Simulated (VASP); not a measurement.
# Mo: electric field gradients with PBE

The system is Mo.

```
CELL_PARAMETERS angstrom
0.00000 2.04029 2.04029
2.04029 0.00000 2.04029
2.04029 2.04029 0.00000
ATOMIC_POSITIONS crystal
Mo 0.00000 0.00000 0.00000
```

This cell differs from its parent crystal: volume scaled by 1.06.

* Program: VASP 6.6.1
* Task: electric field gradients
* Functional: PBE
* Potentials or basis: VASP PAW PBE potentials, release 64 (Mo_sv)
* Cutoff: 520 eV
* k mesh: 18 × 18 × 18
* Occupations: fermi-dirac, width 0.05 eV
* Spin: no spin polarisation
* Dipole correction: no
* Further INCAR settings: ALGO = Normal; EDIFF = 1e-08; NBANDS = 13

- Pressure: -12.0 GPa
- Band gap on the k mesh: zero (band 7 reaches 14.58 eV, above the bottom of band 8 at 10.28 eV)

Levels at points of the mesh, in eV from the Fermi level:
```csv
k point,band 4,band 5,band 6,band 7,band 8,band 9,band 10,band 11
"(0.00, 0.00, 0.00)",-34.20,-6.54,-0.63,-0.63,-0.63,1.83,1.83,13.06
"(0.50, 0.00, 0.00)",-34.34,-4.32,-0.79,-0.79,1.37,3.71,3.71,10.27
"(0.50, 0.50, 0.00)",-34.58,-4.57,-3.93,3.67,3.70,4.24,4.24,12.01
```

It took 120 s on 1 thread of AMD EPYC 7R13 (shared host), peak memory 0.14 GiB.

Caveat: without QUAD_EFG the Cq values of the log hold for a quadrupole moment of 1 mb, not for the nuclei.
